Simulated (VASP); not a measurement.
Set up this calculation in VASP 6.6.1, as the native input.

| Item | Value |
| --- | --- |
| Task | single point |
| Functional | PBE |
| Potentials or basis | VASP PAW PBE potentials, release 64 (Mn_pv, Al, Cu) |
| Cutoff | 520 eV |
| k mesh | 6 × 6 × 6 |
| Occupations | gaussian, width 0.1 eV |
| Spin | collinear spin, antiferromagnetic start |
| Starting moments | [-4.0, 4.0, 0.0, 0.0, 0.0, 0.0] μB |
| Dipole correction | no |
| Further INCAR settings | ALGO = Normal; EDIFF = 1e-07; NBANDS = 44 |

The structure of Mn2AlCu3 lies in POSCAR:

```
Mn2AlCu3
1.0
    2.4171901100      1.3955653600      3.9671282800
   -2.4171901100      1.3955653600      3.9671282800
    0.0000000000     -2.7911307200      3.9671282800
Mn Al Cu
2 1 3
Direct
    0.8739780200      0.8739780200      0.8739780200
    0.1260219800      0.1260219800      0.1260219800
    0.5000000000      0.5000000000      0.5000000000
    0.5000000000      0.0000000000      0.5000000000
    0.5000000000      0.5000000000      0.0000000000
    0.0000000000      0.5000000000      0.5000000000
```

One way to write it, as run:

INCAR

```
SYSTEM = Mn2AlCu3
  PREC = Accurate
  ENCUT = 520
  EDIFF = 1E-7
  ISMEAR = 0
  SIGMA = 0.1
  LREAL = .False.
  LASPH = .True.
  NELM = 150
  ALGO = Normal
  ISIF = 2
  LWAVE = .False.
  LCHARG = .False.
  ISPIN = 2
  MAGMOM = -4 4 0 0 0 0
  LORBIT = 11
  LMAXMIX = 4
  GGA = PE
  NBANDS = 44
```

KPOINTS

```
Automatic mesh
0
Gamma
  6 6 6
  0 0 0
```

Potentials or basis: VASP PAW PBE potentials, release 64 (Mn_pv, Al, Cu).

Command:

```console
$ cat potpaw_PBE.64/Mn_pv/POTCAR potpaw_PBE.64/Al/POTCAR potpaw_PBE.64/Cu/POTCAR > POTCAR
$ mpirun -np 1 vasp_std > vasp.out
```

Results of the run:

```json
{
 "Pressure": "-0.1 GPa",
 "Largest force": "0.094 eV/Å",
 "Band gap on the k mesh": "zero (filled and empty bands overlap)",
 "Net moment": "0.00 μB per cell",
 "Site moments": "Mn -3.65, +3.65; Al +0.00; Cu +0.00 μB",
 "Valence electrons inside the program's atomic spheres": "Mn 11.39; Al 0.84; Cu 10.10"
}
```

Caveat: the antiferromagnetic order is the one typed at the start, and another may lie lower.

It took 2.3 min on 1 thread of Intel(R) Xeon(R) 6975P-C (Granite Rapids), on a shared host, peak memory 0.35 GiB.
